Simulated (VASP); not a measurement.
# PbSe (Fm-3m) in VASP: notebook, part 2 of 2

VASP 6.6.1. The steps go on from the part before.

## 4. Relaxation of cell and atoms, PBE, target pressure 4 GPa, at which the enthalpy is minimised

This run uses another cell than the first one, of 28.67 Å³/atom.

Contents of INCAR:

```
PREC = Accurate ; ENCUT = 500
EDIFF = 1E-7 ; ISMEAR = 1
SIGMA = 0.01 ; LREAL = False
LASPH = True ; NELM = 120
ALGO = Normal ; ISIF = 3
LWAVE = False ; LCHARG = False
GGA = PE ; IBRION = 2
NSW = 80 ; EDIFFG = -0.01
PSTRESS = 40.0 ; GGA_COMPAT = False
NELMIN = 4
```

Contents of KPOINTS:

```
regular mesh
0
Gamma
  6 6 6
```

Contents of POSCAR:

```
PbSe
1.0
    0.0000000000      3.0606500000      3.0606500000
    3.0606500000      0.0000000000      3.0606500000
    3.0606500000      3.0606500000      0.0000000000
Pb Se
1 1
Direct
    0.0000000000      0.0000000000      0.0000000000
    0.5000000000      0.5000000000      0.5000000000
```

Potentials or basis: VASP PAW PBE potentials, release 64 (Pb_d, Se).

Run with:

```
$ cat potpaw_PBE.64/Pb_d/POTCAR potpaw_PBE.64/Se/POTCAR > POTCAR
$ mpirun -np 1 vasp_std > vasp.out
```

OUTCAR:

```text
PREC = Accurate
   ENCUT = 500
   EDIFF = 1E-7
   ISMEAR = 1
   LREAL = False
   LASPH = True
   NELM = 120
   ISIF = 3
   GGA = PE
   IBRION = 2
   NSW = 80
   EDIFFG = -0.01
   PSTRESS = 40.0
   NELMIN = 4

 ion  position               nearest neighbor table
   1  0.000  0.000  0.000-   2 3.06   2 3.06   2 3.06   2 3.06   2 3.06   2 3.06
   2  0.500  0.500  0.500-   1 3.06   1 3.06   1 3.06   1 3.06   1 3.06   1 3.06

  LATTYP: Found a face centered cubic cell.
 ALAT       =     6.1213000000

  Lattice vectors:

 A1 = (   0.0000000000,   3.0606500000,   3.0606500000)
 A2 = (   3.0606500000,   0.0000000000,   3.0606500000)
 A3 = (   3.0606500000,   3.0606500000,   0.0000000000)

Analysis of symmetry for initial positions (statically):
=====================================================================
 Subroutine PRICEL returns:
 Original cell was already a primitive cell.

 Routine SETGRP: Setting up the symmetry group for a
 face centered cubic supercell.

 Subroutine GETGRP returns: Found 48 space group operations
[... 145 lines left out ...]
   NGX = 15   NGY = 15   NGZ = 15

--------------------------------------- Ionic step        1  -------------------------------------------

 number of electron      20.0000000 magnetization

 Free energy of the ion-electron system (eV)
  ---------------------------------------------------
  ext. energy  EPLUGINS =         0.00000000
  ---------------------------------------------------
  free energy    TOTEN  =        -8.18128162 eV

  energy without entropy =       -8.18129236  energy(sigma->0) =       -8.18128520

------------------------ aborting loop because EDIFF is reached ----------------------------------------

  FORCE on cell =-STRESS in cart. coord.  units (eV):
  Direction    XX          YY          ZZ          XY          YZ          ZX
  --------------------------------------------------------------------------------------
  -------------------------------------------------------------------------------------
  Total        0.8497202      0.8497202      0.8497202      0.0000000     -0.0000000      0.0000000
  in kB       23.7419021     23.7419021     23.7419021      0.0000000     -0.0000000      0.0000000
  external PRESSURE =     -16.2580979 kB  Pullay stress =      40.0000000 kB
[... 63 lines left out ...]
--------------------------------------- Ionic step        3  -------------------------------------------

 number of electron      20.0000006 magnetization

 Free energy of the ion-electron system (eV)
  ---------------------------------------------------
  ext. energy  EPLUGINS =         0.00000000
  ---------------------------------------------------
  free energy    TOTEN  =        -8.15117774 eV

  energy without entropy =       -8.15118848  energy(sigma->0) =       -8.15118132

 E-fermi :   5.4400     XC(G=0):  -9.6564

 val. band max:        5.4316095609   @ k =   0.5000   0.0000   0.0000
 cond. band min:       5.6303716988   @ k =   0.5000   0.0000   0.0000
 fundamental gap:      0.1987621379
 Fermi energy:         5.4400283830

 k-point     1 :       0.0000    0.0000    0.0000
  band No.  band energies     occupation
      1     -11.4757      2.00000
      2     -11.4757      2.00000
      3     -11.4757      2.00000
      4     -11.4732      2.00000
      5     -11.4732      2.00000
      6      -8.4230      2.00000
      7      -0.8535      2.00000
      8       3.4015      2.00000
      9       3.4015      2.00000
     10       3.4015      2.00000
     11      10.1785      0.00000
     12      10.1785      0.00000
     13      10.1785      0.00000
     14      11.8618      0.00000
[... 286 lines left out ...]
  energy  without entropy=       -8.1511884779  energy(sigma->0) =       -8.15118132

  enthalpy is  TOTEN    =        -6.7575935822 eV   P V=        1.3935841589

 reached required accuracy - stopping structural energy minimisation
```

It took 22 s on 1 thread of Intel Xeon 8481C, shared host; peak memory 0.19 GiB.

What came out:

```
Free energy                                                : -8.1512 eV
Relaxed volume                                             : 27.91 Å³/atom
Relaxed cell                                               : a = 4.290 Å, b = 4.290 Å, c = 4.290 Å, α = 60.00°, β = 60.00°, γ = 60.00°
Space group after relaxing (to 0.1 Å)                      : Fm-3m (No. 225)
Energy change on relaxing (the run minimises the enthalpy) : +15.1 meV/atom
Ionic steps                                                : 3
Pressure after relaxing                                    : 4.0 GPa
Band gap on the k mesh                                     : 0.20 eV
```

The path:
```
step  energy change (eV)  largest force (eV/Å)  pressure (GPa)  volume (Å³)
   1              0.0000                0.0000            2.37        57.34
   2              0.0542                0.0000            5.02        54.96
   3              0.0301                0.0000            3.99        55.82
```

Final structure:
```xyz
2
Lattice="0.0000 3.0333 3.0333 3.0333 0.0000 3.0333 3.0333 3.0333 0.0000" Properties=species:S:1:pos:R:3 pbc="T T T"
Pb    0.0000    0.0000    0.0000
Se    3.0333    3.0333    3.0333
```

Levels at points of the mesh, in eV from the valence-band top:
```tsv
k point	band 6	band 7	band 8	band 9	band 10	band 11	band 12	band 13	band 14
(0.00, 0.00, 0.00)	-13.85	-6.29	-2.03	-2.03	-2.03	4.75	4.75	4.75	6.43
(0.50, 0.00, 0.00)	-12.72	-8.99	-1.60	-1.60	0.00	0.20	1.61	1.61	8.56
(0.50, 0.50, 0.00)	-12.31	-7.46	-5.24	-3.43	-3.43	3.55	5.69	5.69	6.14
```

Caveat: the cell is relaxed towards a set pressure, so the run minimises the enthalpy, not the energy; spin-orbit coupling is left out, which moves the levels of the heavy elements.

## 5. Relaxation of cell and atoms, PBE, target pressure 6 GPa, at which the enthalpy is minimised

This run uses another cell than the first one, of 28.67 Å³/atom.

Contents of INCAR:

```
PREC = Accurate
ENCUT = 500
EDIFF = 1E-7
ISMEAR = 1
SIGMA = 0.01
LREAL = F
LASPH = T
NELM = 120
ALGO = Normal
ISIF = 3
LWAVE = F
LCHARG = F
GGA = PE
IBRION = 2
NSW = 80
EDIFFG = -0.01
PSTRESS = 60.0
GGA_COMPAT = F
NELMIN = 4
```

Contents of KPOINTS:

```
Automatic mesh
0
Gamma
  6 6 6
```

POSCAR is that of step 4.

Run with:

```
$ cat potpaw_PBE.64/Pb_d/POTCAR potpaw_PBE.64/Se/POTCAR > POTCAR
$ mpirun -np 1 vasp_std > vasp.out
```

Run time: 30 s. Hardware: 1 thread of Intel Xeon 8481C, shared host; peak memory 0.19 GiB.

Results (log left out):

```
Free energy                                                : -8.0995 eV
Relaxed volume                                             : 27.08 Å³/atom
Relaxed cell                                               : a = 4.247 Å, b = 4.247 Å, c = 4.247 Å, α = 60.00°, β = 60.00°, γ = 60.00°
Space group after relaxing (to 0.1 Å)                      : Fm-3m (No. 225)
Energy change on relaxing (the run minimises the enthalpy) : +40.9 meV/atom
Ionic steps                                                : 3
Pressure after relaxing                                    : 6.0 GPa
Band gap on the k mesh                                     : 0.09 eV
```

The path:
| step | energy change (eV) | largest force (eV/Å) | pressure (GPa) | volume (Å³) |
| --- | --- | --- | --- | --- |
| 1 | 0.0000 | 0.0000 | 2.37 | 57.34 |
| 2 | 0.1746 | 0.0000 | 8.55 | 52.12 |
| 3 | 0.0818 | 0.0000 | 6.05 | 54.16 |

Final structure:
```
Pb Se
1.0
     0.00000    3.00302    3.00302
     3.00302    0.00000    3.00302
     3.00302    3.00302    0.00000
Pb Se
1 1
Direct
  0.00000 0.00000 0.00000
  0.50000 0.50000 0.50000
```

Levels at points of the mesh, in eV from the valence-band top:
| k point | band 8 | band 9 | band 10 | band 11 | band 12 | band 13 |
| --- | --- | --- | --- | --- | --- | --- |
| (0.00, 0.00, 0.00) | -2.21 | -2.21 | -2.21 | 4.78 | 4.78 | 4.78 |
| (0.50, 0.00, 0.00) | -1.75 | -1.75 | 0.00 | 0.09 | 1.51 | 1.51 |
| (0.50, 0.50, 0.00) | -5.54 | -3.67 | -3.67 | 3.38 | 5.77 | 5.77 |

Caveat: the cell is relaxed towards a set pressure, so the run minimises the enthalpy, not the energy; spin-orbit coupling is left out, which moves the levels of the heavy elements.

## 6. Relaxation of cell and atoms, PBE

This run uses another cell than the first one, of 28.67 Å³/atom.

Contents of INCAR:

```
SYSTEM = PbSe
  PREC = Accurate
  ENCUT = 500
  EDIFF = 1E-7
  ISMEAR = 1
  SIGMA = 0.01
  LREAL = .FALSE.
  LASPH = .TRUE.
  NELM = 120
  ALGO = Normal
  ISIF = 3
  LWAVE = .FALSE.
  LCHARG = .FALSE.
  GGA = PE
  IBRION = 2
  NSW = 80
  EDIFFG = -0.01
  GGA_COMPAT = .FALSE.
  NELMIN = 4
```

Contents of KPOINTS:

```
Automatic mesh
0
G
  6 6 6
  0 0 0
```

POSCAR is that of step 5.

Potentials or basis: VASP PAW PBE potentials, release 64 (Pb_d, Se).

Run with:

```
$ cat potpaw_PBE.64/Pb_d/POTCAR potpaw_PBE.64/Se/POTCAR > POTCAR
$ mpirun -np 1 vasp_std > vasp.out
```

Run time: 22 s. Hardware: 1 thread of Intel Xeon 8481C, shared host; peak memory 0.19 GiB.

It converged, with:

```
Free energy                           : -8.2004 eV
Relaxed volume                        : 30.02 Å³/atom
Relaxed cell                          : a = 4.395 Å, b = 4.395 Å, c = 4.395 Å, α = 60.00°, β = 60.00°, γ = 60.00°
Space group after relaxing (to 0.1 Å) : Fm-3m (No. 225)
Energy gained by relaxing             : 9.6 meV/atom
Ionic steps                           : 3
Pressure after relaxing               : 0.0 GPa
Band gap on the k mesh                : 0.44 eV
```

The path:
| step | energy change (eV) | largest force (eV/Å) | pressure (GPa) | volume (Å³) |
| --- | --- | --- | --- | --- |
| 1 | 0.0000 | 0.0000 | 2.37 | 57.34 |
| 2 | -0.0172 | 0.0000 | -0.67 | 60.94 |
| 3 | -0.0192 | 0.0000 | 0.00 | 60.03 |

Final structure:
```yaml
crystal:
  lattice:
    - [0.00000, 3.10781, 3.10781]
    - [3.10781, 0.00000, 3.10781]
    - [3.10781, 3.10781, 0.00000]
  atoms:
    - { symbol: Pb, position: [0.00000, 0.00000, 0.00000] }
    - { symbol: Se, position: [0.50000, 0.50000, 0.50000] }
```

Levels at points of the mesh, in eV from the valence-band top:
```csv
k point,band 8,band 9,band 10,band 11,band 12,band 13
"(0.00, 0.00, 0.00)",-1.64,-1.64,-1.64,4.64,4.64,4.64
"(0.50, 0.00, 0.00)",-1.26,-1.26,0.00,0.44,1.83,1.83
"(0.50, 0.50, 0.00)",-4.57,-2.92,-2.92,3.92,5.47,5.47
```

Caveat: spin-orbit coupling is left out, which moves the levels of the heavy elements. A k mesh can miss the band edges.

## 7. Summary

```tsv
task	cell	smearing	gap on the mesh (eV)	pressure (GPa)
single point	a = 4.338 Å, angles 60.0°, 2 atoms	methfessel-paxton 0.01 eV	0.32	2.0
single point	a = 4.202 Å, angles 60.0°, 2 atoms	methfessel-paxton 0.00653 eV	0.04	8.0
relaxation of cell and atoms	relaxed to 4 GPa from a = 4.328 Å, angles 60.0°, 2 atoms	methfessel-paxton 0.01 eV	0.20	4.0
relaxation of cell and atoms	relaxed to 6 GPa from a = 4.328 Å, angles 60.0°, 2 atoms	methfessel-paxton 0.01 eV	0.09	6.0
relaxation of cell and atoms	relaxed from a = 4.328 Å, angles 60.0°, 2 atoms	methfessel-paxton 0.01 eV	0.44	0.0
```

Alike in all rows: level PBE; potentials or basis VASP PAW PBE potentials, release 64 (Pb_d, Se); no spin polarisation; k mesh 6 × 6 × 6; cutoff (eV) 500.

Caveats: spin-orbit coupling is left out, which moves the levels of the heavy elements; the cell is relaxed towards a set pressure, so the run minimises the enthalpy, not the energy (at least some runs); the cell stands under pressure (at least some runs).

Total energies depend on the potentials used, so only differences within one code and one set of settings carry meaning.
